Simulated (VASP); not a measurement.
# BH4Pt (F-43m) in VASP: notebook, part 2 of 2

VASP 6.6.1.

**3. Single point, PBE**

This run uses another cell than the first one, of 9.61 Å³/atom.

Contents of INCAR:

```
SYSTEM = BH4Pt
PREC = Accurate
ENCUT = 500
EDIFF = 1E-6
ISMEAR = 0
SIGMA = 0.1
LREAL = .False.
LASPH = .True.
NELM = 120
ALGO = Normal
ISIF = 2
LWAVE = .False.
LCHARG = .False.
GGA = PE
NBANDS = 18
GGA_COMPAT = .False.
```

Contents of KPOINTS:

```
regular mesh
0
Gamma
  6 6 6
  0 0 0
```

Contents of POSCAR:

```
BH4Pt
1.0
    0.0000000000      3.0659707000      3.0659707000
    3.0659707000      0.0000000000      3.0659707000
    3.0659707000      3.0659707000      0.0000000000
B H Pt
1 4 1
Direct
    0.5000000000      0.5000000000      0.5000000000
    0.6105852000      0.6105852000      0.6105852000
    0.6105852000      0.6105852000      0.1682444100
    0.6105852000      0.1682444100      0.6105852000
    0.1682444100      0.6105852000      0.6105852000
    0.2500000000      0.2500000000      0.2500000000
```

Potentials or basis: VASP PAW PBE potentials, release 64 (B, H, Pt).

Started as:

```bash
cat potpaw_PBE.64/B/POTCAR potpaw_PBE.64/H/POTCAR potpaw_PBE.64/Pt/POTCAR > POTCAR
mpirun -np 1 vasp_std > vasp.out
```

OUTCAR:

```text
SYSTEM = BH4Pt
   PREC = Accurate
   ENCUT = 500
   EDIFF = 1E-6
   ISMEAR = 0
   LREAL = .False.
   LASPH = .True.
   NELM = 120
   ISIF = 2
   GGA = PE

 ion  position               nearest neighbor table
   1  0.500  0.500  0.500-   3 1.17   4 1.17   5 1.17   2 1.17   6 2.66   6 2.66   6 2.66   6 2.66

   2  0.611  0.611  0.611-   1 1.17
   3  0.611  0.611  0.168-   1 1.17
   4  0.611  0.168  0.611-   1 1.17
   5  0.168  0.611  0.611-   1 1.17
   6  0.250  0.250  0.250-   1 2.66   1 2.66   1 2.66   1 2.66

  LATTYP: Found a face centered cubic cell.
 ALAT       =     6.1319414000

  Lattice vectors:

 A1 = (   0.0000000000,   3.0659707000,   3.0659707000)
 A2 = (   3.0659707000,   0.0000000000,   3.0659707000)
 A3 = (   3.0659707000,   3.0659707000,   0.0000000000)

Analysis of symmetry for initial positions (statically):
=====================================================================
 Subroutine PRICEL returns:
 Original cell was already a primitive cell.

 Routine SETGRP: Setting up the symmetry group for a
 face centered cubic supercell.

 Subroutine GETGRP returns: Found 24 space group operations
 (whereof 24 operations were pure point group operations)
 out of a pool of 48 trial point group operations.

The static configuration has the point symmetry T_d .

Analysis of symmetry for dynamics (positions and initial velocities):
=====================================================================
 Subroutine PRICEL returns:
 Original cell was already a primitive cell.

 Routine SETGRP: Setting up the symmetry group for a
 face centered cubic supercell.

 Subroutine GETGRP returns: Found 24 space group operations
 (whereof 24 operations were pure point group operations)
 out of a pool of 48 trial point group operations.

The dynamic configuration has the point symmetry T_d .

 Subroutine INISYM returns: Found 24 space group operations
 (whereof 24 operations are pure point group operations),
 and found     1 'primitive' translations

----------------------------------------------------------------------------------------

                                     Primitive cell

  volume of cell :      57.6413

  direct lattice vectors                    reciprocal lattice vectors
     0.000000000  3.065970700  3.065970700    -0.163080489  0.163080489  0.163080489
     3.065970700  0.000000000  3.065970700     0.163080489 -0.163080489  0.163080489
     3.065970700  3.065970700  0.000000000     0.163080489  0.163080489 -0.163080489

  length of vectors
     4.335937346  4.335937346  4.335937346     0.282463692  0.282463692  0.282463692

  position of ions in fractional coordinates (direct lattice)
     0.500000000  0.500000000  0.500000000
     0.610585200  0.610585200  0.610585200
     0.610585200  0.610585200  0.168244410
     0.610585200  0.168244410  0.610585200
     0.168244410  0.610585200  0.610585200
     0.250000000  0.250000000  0.250000000

  ion indices of the primitive-cell ions
   primitive index   ion index
[... 28 lines left out ...]
 Subroutine IBZKPT returns following result:
 ===========================================

 Found     16 irreducible k-points:

 Following reciprocal coordinates:
            Coordinates               Weight
  0.000000  0.000000  0.000000      1.000000
  0.166667  0.000000  0.000000      8.000000
  0.333333  0.000000  0.000000      8.000000
  0.500000  0.000000  0.000000      4.000000
  0.166667  0.166667  0.000000      6.000000
  0.333333  0.166667  0.000000     24.000000
[... 8 lines left out ...]
 -0.333333  0.333333  0.166667     24.000000
 -0.333333  0.500000  0.166667     12.000000
   k-points           NKPTS =     16   k-points in BZ     NKDIM =     16   number of bands    NBANDS=     18
   number of dos      NEDOS =    301   number of ions     NIONS =      6
   total plane-waves  NPLWV =  32768
   dimension x,y,z NGX =    32 NGY =   32 NGZ =   32
   dimension x,y,z NGXF=    64 NGYF=   64 NGZF=   64
   ions per type =               1   4   1
   NGX,Y,Z   is equivalent  to a cutoff of  12.27, 12.27, 12.27 a.u.
   NGXF,Y,Z  is equivalent  to a cutoff of  24.54, 24.54, 24.54 a.u.
 SYSTEM =  BH4Pt
   PREC   = accura    normal or accurate (medium, high low for compatibility)
   ISTART =      0    job   : 0-new  1-cont  2-samecut
   ICHARG =      2    charge: 1-file 2-atom 10-const
   ISPIN  =      1    spin polarized calculation?
   LNONCOLLINEAR =      F non collinear calculations
   LSORBIT =      F    spin-orbit coupling
   LASPH  =      T    aspherical Exc in radial PAW
   ENCUT  =  500.0 eV  36.75 Ry    6.06 a.u.   7.91  7.91  7.91*2*pi/ulx,y,z
   NELM   =    120;   NELMIN=  2; NELMDL= -5     # of ELM steps
   EDIFF  = 0.1E-05   stopping-criterion for ELM
   LREAL  =      F    real-space projection
   EDIFFG = 0.1E-04   stopping-criterion for IOM
   NSW    =      0    number of steps for IOM
   IBRION =     -1    ionic relax: 0-MD 1-quasi-New 2-CG
   NFREE  =      0    steps in history (QN), initial steepest desc. (CG)
   ISIF   =      2    stress and relaxation
   ISYM   =      2    0-nonsym 1-usesym 2-fastsym
   POTIM  = 0.5000    time-step for ionic-motion
   TEBEG  =    0.0;   TEEND  =   0.0 temperature during run
   PSTRESS=    0.0 pullay stress
   NELECT =      17.0000    total number of electrons
   NUPDOWN=      -1.0000    fix difference up-down
   EMIN   =  10.00;   EMAX   =-10.00  energy-range for DOS
   EFERMI =   0.00;   METHOD = LEGACY
   ISMEAR =     0;   SIGMA  =   0.10  broadening in eV -4-tet -1-fermi 0-gaus
   EFERMI_NEDOS =   21; number of points for ismear=-14 and -15
   IALGO  =     38    algorithm
   IMIX   =      4    mixing-type and parameters
     AMIX     =   0.40;   BMIX     =  1.00
     AMIX_MAG =   1.60;   BMIX_MAG =  1.00
  volume/ion in A,a.u.               =       9.61        64.83
  Fermi-wavevector in a.u.,A,eV,Ry     =   1.089716  2.059264 16.156645  1.187480
  Thomas-Fermi vector in A             =   2.225925
   LORBIT       =      0    0 simple, 1 ext, 2 COOP (PROOUT), +10 PAW based schemes
   GGA     = PE    functional components
   LHFCALC =     F    Hartree Fock is set to
   AEXX    =    0.0000 exact exchange contribution
   IVDW    =     0    specifies the selected vdW correction
   LEPSILON=     F    determine dielectric tensor
   LRPA    =     F    only Hartree local field effects (RPA)
 non-spin polarized calculation
 Gauss-broadening in eV      SIGMA  =   0.10
  energy-cutoff  :      500.00
  volume of cell :       57.64
 maximum number of plane-waves:      1484
   NGX = 15   NGY = 15   NGZ = 15

 number of electron      16.9999999 magnetization

 Free energy of the ion-electron system (eV)
  ---------------------------------------------------
  ext. energy  EPLUGINS =         0.00000000
  ---------------------------------------------------
  free energy    TOTEN  =       -22.33463631 eV

  energy without entropy =      -22.31064478  energy(sigma->0) =      -22.32264054

 E-fermi :   1.3665     XC(G=0):  -9.1148

 val. band max:        1.2993446208   @ k =   0.5000   0.1667   0.0000
 cond. band min:       1.3893090733   @ k =   0.5000   0.3333   0.1667
 fundamental gap:      0.0899644525
 Fermi energy:         1.3665174120

 k-point     1 :       0.0000    0.0000    0.0000
  band No.  band energies     occupation
      1      -9.0172      2.00000
      2      -2.7745      2.00000
      3      -2.7745      2.00000
      4      -2.7745      2.00000
      5       0.0981      2.00000
      6       0.0981      2.00000
[... 313 lines left out ...]
      5      -0.0337      2.00000
      6       0.1997      2.00000
[... 10 lines left out ...]
     17      15.4530      0.00000
     18      16.7725      0.00000

------------------------ aborting loop because EDIFF is reached ----------------------------------------

  FORCE on cell =-STRESS in cart. coord.  units (eV):
  Direction    XX          YY          ZZ          XY          YZ          ZX
  --------------------------------------------------------------------------------------
  -------------------------------------------------------------------------------------
  Total        0.0496061      0.0496061      0.0496061     -0.0000000      0.0000000      0.0000000
  in kB        1.3788329      1.3788329      1.3788329     -0.0000000      0.0000000      0.0000000
  external PRESSURE =       1.3788329 kB  Pullay stress =       0.0000000 kB

 VOLUME and BASIS-vectors are now :
 -----------------------------------------------------------------------------
  energy-cutoff  :      500.00
  volume of cell :       57.64
      direct lattice vectors                 reciprocal lattice vectors
     0.000000000  3.065970700  3.065970700    -0.163080489  0.163080489  0.163080489
     3.065970700  0.000000000  3.065970700     0.163080489 -0.163080489  0.163080489
     3.065970700  3.065970700  0.000000000     0.163080489  0.163080489 -0.163080489

 POSITION                                       TOTAL-FORCE (eV/Angst)
 -----------------------------------------------------------------------------------
      3.06597      3.06597      3.06597        -0.000000     -0.000000     -0.000000
      3.74407      3.74407      3.74407         1.071540      1.071540      1.071540
      2.38787      2.38787      3.74407        -1.071540     -1.071540      1.071540
      2.38787      3.74407      2.38787        -1.071540      1.071540     -1.071540
      3.74407      2.38787      2.38787         1.071540     -1.071540     -1.071540
      1.53299      1.53299      1.53299        -0.000000     -0.000000     -0.000000
 -----------------------------------------------------------------------------------
    total drift:                               -0.000002     -0.000002     -0.000002

  FREE ENERGIE OF THE ION-ELECTRON SYSTEM (eV)
  ---------------------------------------------------
  free  energy   TOTEN  =       -22.3346363099 eV

  energy  without entropy=      -22.3106447794  energy(sigma->0) =      -22.32264054
```

Wall time 16 s (1 thread of Intel Xeon 8259CL, shared host); peak memory 0.18 GiB.

What came out:

| Property | Result |
| --- | --- |
| Free energy | -22.3346 eV |
| Pressure | 0.1 GPa |
| Largest force | 1.856 eV/Å |
| Band gap on the k mesh | zero (an odd number of electrons rules out a gap without spin polarisation) |

Forces on the atoms (eV/Å):
```
B    0.000  0.000  0.000
H    1.072  1.072  1.072
H   -1.072 -1.072  1.072
H   -1.072  1.072 -1.072
H    1.072 -1.072 -1.072
Pt   0.000  0.000  0.000
```

Caveat: spin-orbit coupling is left out, which moves the levels of the heavy elements; an odd number of electrons without spin polarisation forces a metal; a magnetic or distorted state may lie lower.

**4. Relaxation of cell and atoms, PBE**

This run uses another cell than the first one, of 9.61 Å³/atom.

Contents of INCAR:

```
SYSTEM = BH4Pt
ALGO = Normal
EDIFF = 1E-7
EDIFFG = -0.04
ENCUT = 500
GGA = PE
GGA_COMPAT = .False.
IBRION = 2
ISIF = 3
ISMEAR = 0
LASPH = .True.
LCHARG = .False.
LREAL = .False.
LWAVE = .False.
NELM = 120
NELMIN = 4
NSW = 90
PREC = Accurate
SIGMA = 0.1
```

Contents of KPOINTS:

```
k-points
0
Gamma
  6 6 6
  0 0 0
```

POSCAR is that of step 3.

Started as:

```bash
cat potpaw_PBE.64/B/POTCAR potpaw_PBE.64/H/POTCAR potpaw_PBE.64/Pt/POTCAR > POTCAR
mpirun -np 1 vasp_std > vasp.out
```

Wall time 81 s (1 thread of Intel Xeon 8259CL, shared host); peak memory 0.2 GiB.

Results (log left out):

| Quantity | Value |
| --- | --- |
| Free energy | -23.0187 eV |
| Relaxed volume | 7.60 Å³/atom |
| Relaxed cell | a = 4.010 Å, b = 4.010 Å, c = 4.010 Å, α = 60.00°, β = 60.00°, γ = 60.00° |
| Space group after relaxing (to 0.1 Å) | F-43m (No. 216) |
| Energy gained by relaxing | 114.0 meV/atom |
| Ionic steps | 10 |
| Pressure after relaxing | 0.4 GPa |
| Largest force after relaxing | 0.006 eV/Å |
| Band gap on the k mesh | zero (an odd number of electrons rules out a gap without spin polarisation) |

Forces on the atoms (eV/Å):
```
B    0.000  0.000  0.000
H    0.003  0.003  0.003
H   -0.003 -0.003  0.003
H   -0.003  0.003 -0.003
H    0.003 -0.003 -0.003
Pt   0.000  0.000  0.000
```

The path:
```
step  energy change (eV)  largest force (eV/Å)  pressure (GPa)  volume (Å³)
   1              0.0000                1.8560            0.14        57.64
   2             -0.3016                0.0314           -8.20        57.71
   3             -0.3018                0.0102           -8.00        57.71
   4             -0.4831                0.0500           -6.54        53.83
   5             -0.6687                0.1274           -1.62        47.69
   6             -0.6797                0.1558            1.83        45.20
   7             -0.6818                0.1491            0.76        45.89
   8             -0.6816                0.1511            1.09        45.67
   9             -0.6826                0.1048           -0.12        45.53
  10             -0.6840                0.0058            0.41        45.59
```

Final structure:
```xyz
6
Lattice="0.0000 2.8354 2.8354 2.8354 0.0000 2.8354 2.8354 2.8354 0.0000" Properties=species:S:1:pos:R:3 pbc="T T T"
B     2.8354    2.8354    2.8354
H     3.5630    3.5630    3.5630
H     2.1078    2.1078    3.5630
H     2.1078    3.5630    2.1078
H     3.5630    2.1078    2.1078
Pt    1.4177    1.4177    1.4177
```

Levels at points of the mesh, in eV from the Fermi level:
| k point | band 6 | band 7 | band 8 | band 9 | band 10 | band 11 | band 12 |
| --- | --- | --- | --- | --- | --- | --- | --- |
| (0.00, 0.00, 0.00) | -2.15 | -0.09 | -0.09 | -0.09 | 2.96 | 5.72 | 6.00 |
| (0.50, 0.00, 0.00) | -1.92 | -1.60 | -0.10 | -0.10 | 1.52 | 6.51 | 6.51 |
| (0.50, 0.50, 0.00) | -1.76 | -1.50 | -1.50 | -1.47 | 1.75 | 5.51 | 8.19 |

Caveat: the volume moved by over 15 % at a fixed basis, so the end points are rough; spin-orbit coupling is left out, which moves the levels of the heavy elements; an odd number of electrons without spin polarisation forces a metal; a magnetic or distorted state may lie lower.

**5. Single point, PBE**

This run uses another cell than the first one, of 7.64 Å³/atom.

Contents of INCAR:

```
ALGO = Normal
EDIFF = 1E-6
ENCUT = 500
GGA = PE
GGA_COMPAT = F
ISIF = 2
ISMEAR = 0
LASPH = T
LCHARG = F
LREAL = F
LWAVE = F
NBANDS = 18
NELM = 120
PREC = Accurate
SIGMA = 0.1
```

Contents of KPOINTS:

```
k-points
0
Gamma
  12 12 12
```

Contents of POSCAR:

```
BH4Pt
1.0
    0.0000000000      2.8403039148      2.8403039148
    2.8403039148      0.0000000000      2.8403039148
    2.8403039148      2.8403039148      0.0000000000
B H Pt
1 4 1
Direct
    0.5000000000      0.5000000000      0.5000000000
    0.3718267121      0.8845198638      0.3718267121
    0.3718267121      0.3718267121      0.3718267121
    0.8845198638      0.3718267121      0.3718267121
    0.3718267121      0.3718267121      0.8845198638
    0.7500000000      0.7500000000      0.7500000000
```

Started as:

```bash
cat potpaw_PBE.64/B/POTCAR potpaw_PBE.64/H/POTCAR potpaw_PBE.64/Pt/POTCAR > POTCAR
mpirun -np 1 vasp_std > vasp.out
```

It took 49 s on 1 thread of Intel Xeon 8259CL, shared host; peak memory 0.21 GiB.

It converged, with:

- Free energy: -23.0093 eV
- Pressure: -0.2 GPa
- Largest force: 0.003 eV/Å
- Band gap on the k mesh: zero (an odd number of electrons rules out a gap without spin polarisation)

Forces in eV/Å, atoms in the order of the input:
```
B    0.000  0.000  0.000
H   -0.002  0.002 -0.002
H    0.002  0.002  0.002
H    0.002 -0.002 -0.002
H   -0.002 -0.002  0.002
Pt   0.000  0.000  0.000
```

Levels at points of the mesh, in eV from the Fermi level:
| k point | band 4 | band 5 | band 6 | band 7 | band 8 | band 9 | band 10 | band 11 | band 12 | band 13 |
| --- | --- | --- | --- | --- | --- | --- | --- | --- | --- | --- |
| (0.00, 0.00, 0.00) | -5.08 | -2.08 | -2.08 | -0.03 | -0.03 | -0.03 | 3.01 | 5.79 | 6.05 | 6.05 |
| (0.50, 0.00, 0.00) | -5.22 | -1.86 | -1.86 | -1.54 | -0.05 | -0.05 | 1.58 | 6.57 | 6.57 | 7.63 |
| (0.50, 0.50, 0.00) | -4.70 | -2.18 | -1.69 | -1.43 | -1.43 | -1.41 | 1.81 | 5.55 | 8.24 | 9.75 |

Caveat: spin-orbit coupling is left out, which moves the levels of the heavy elements; an odd number of electrons without spin polarisation forces a metal; a magnetic or distorted state may lie lower.

**6. Relaxation of cell and atoms, PBE**

Contents of INCAR:

```
PREC = Accurate
ENCUT = 500
EDIFF = 1E-7
ISMEAR = 0
SIGMA = 0.1
LREAL = F
LASPH = T
NELM = 120
ALGO = Normal
ISIF = 3
LWAVE = F
LCHARG = F
GGA = PE
IBRION = 2
NSW = 100
EDIFFG = -0.01
GGA_COMPAT = F
NELMIN = 4
```

Contents of KPOINTS:

```
regular mesh
0
Gamma
  12 12 12
```

Contents of POSCAR:

```
BH4Pt
1.0
    0.0000000000      2.8436619838      2.8436619838
    2.8436619838      0.0000000000      2.8436619838
    2.8436619838      2.8436619838      0.0000000000
B H Pt
1 4 1
Direct
    0.5000000000      0.5000000000      0.5000000000
    0.3718608120      0.8844175640      0.3718608120
    0.3718608120      0.3718608120      0.3718608120
    0.8844175640      0.3718608120      0.3718608120
    0.3718608120      0.3718608120      0.8844175640
    0.7500000000      0.7500000000      0.7500000000
```

Potentials or basis: VASP PAW PBE potentials, release 64 (B, H, Pt).

Started as:

```bash
cat potpaw_PBE.64/B/POTCAR potpaw_PBE.64/H/POTCAR potpaw_PBE.64/Pt/POTCAR > POTCAR
mpirun -np 1 vasp_std > vasp.out
```

Wall time 1.8 min (1 thread of Intel Xeon 8259CL, shared host); peak memory 0.21 GiB.

Results (log left out):

| Item | Value |
| --- | --- |
| Free energy | -23.0097 eV |
| Relaxed volume | 7.61 Å³/atom |
| Relaxed cell | a = 4.012 Å, b = 4.012 Å, c = 4.012 Å, α = 60.00°, β = 60.00°, γ = 60.00° |
| Space group after relaxing (to 0.1 Å) | F-43m (No. 216) |
| Energy gained by relaxing | 0.1 meV/atom |
| Ionic steps | 5 |
| Pressure after relaxing | 0.0 GPa |
| Band gap on the k mesh | zero (an odd number of electrons rules out a gap without spin polarisation) |

Step by step:
| step | energy change (eV) | largest force (eV/Å) | pressure (GPa) | volume (Å³) |
| --- | --- | --- | --- | --- |
| 1 | 0.0000 | 0.0218 | -0.57 | 45.99 |
| 2 | -0.0004 | 0.0228 | -0.07 | 45.81 |
| 3 | -0.0004 | 0.0219 | -0.08 | 45.81 |
| 4 | -0.0004 | 0.0140 | -0.05 | 45.76 |
| 5 | -0.0005 | 0.0005 | 0.01 | 45.67 |

Final structure:
```cif
data_structure
_symmetry_space_group_name_H-M 'P 1'
_symmetry_Int_Tables_number 1
_cell_length_a 4.0121
_cell_length_b 4.0121
_cell_length_c 4.0121
_cell_angle_alpha 60.000
_cell_angle_beta 60.000
_cell_angle_gamma 60.000
_cell_volume 45.67
loop_
_atom_site_label
_atom_site_type_symbol
_atom_site_fract_x
_atom_site_fract_y
_atom_site_fract_z
_atom_site_occupancy
B1 B 0.50000 0.50000 0.50000 1
H1 H 0.37171 0.88488 0.37171 1
H2 H 0.37171 0.37171 0.37171 1
H3 H 0.88488 0.37171 0.37171 1
H4 H 0.37171 0.37171 0.88488 1
Pt1 Pt 0.75000 0.75000 0.75000 1
```

Levels at points of the mesh, in eV from the Fermi level:
```tsv
k point	band 5	band 6	band 7	band 8	band 9	band 10	band 11	band 12
(0.00, 0.00, 0.00)	-2.09	-2.09	-0.04	-0.04	-0.04	3.02	5.78	6.05
(0.50, 0.00, 0.00)	-1.87	-1.87	-1.55	-0.05	-0.05	1.58	6.57	6.57
(0.50, 0.50, 0.00)	-2.20	-1.70	-1.44	-1.44	-1.41	1.81	5.56	8.25
```

Caveat: spin-orbit coupling is left out, which moves the levels of the heavy elements; an odd number of electrons without spin polarisation forces a metal; a magnetic or distorted state may lie lower.

**7. The runs side by side**

```tsv
task	cell	k mesh	gap on the mesh (eV)	pressure (GPa)	relaxed volume (Å³/atom)	largest force (eV/Å)
single point	a = 4.022 Å, angles 60.0°, 6 atoms, atomic positions A	6 × 6 × 6	none	-0.5	-	0.02
single point	a = 4.336 Å, angles 60.0°, 6 atoms, atomic positions B	6 × 6 × 6	none	0.1	-	1.86
relaxation of cell and atoms	relaxed from a = 4.336 Å, angles 60.0°, 6 atoms, atomic positions B	6 × 6 × 6	none	0.4	7.60	0.01
single point	a = 4.017 Å, angles 60.0°, 6 atoms, atomic positions A	12 × 12 × 12	none	-0.2	-	-
relaxation of cell and atoms	relaxed from a = 4.022 Å, angles 60.0°, 6 atoms, atomic positions A	12 × 12 × 12	none	0.0	7.61	-
```

Alike in all rows: level PBE; potentials or basis VASP PAW PBE potentials, release 64 (B, H, Pt); no spin polarisation; cutoff (eV) 500; smearing gaussian 0.1 eV.

Caveats: spin-orbit coupling is left out, which moves the levels of the heavy elements; an odd number of electrons without spin polarisation forces a metal; a magnetic or distorted state may lie lower; the volume moved by over 15 % at a fixed basis, so the end points are rough (at least some runs).

Total energies depend on the potentials used, so only differences within one code and one set of settings carry meaning.

The gap in the log of VASP goes by the Fermi energy; the results here count the filled bands.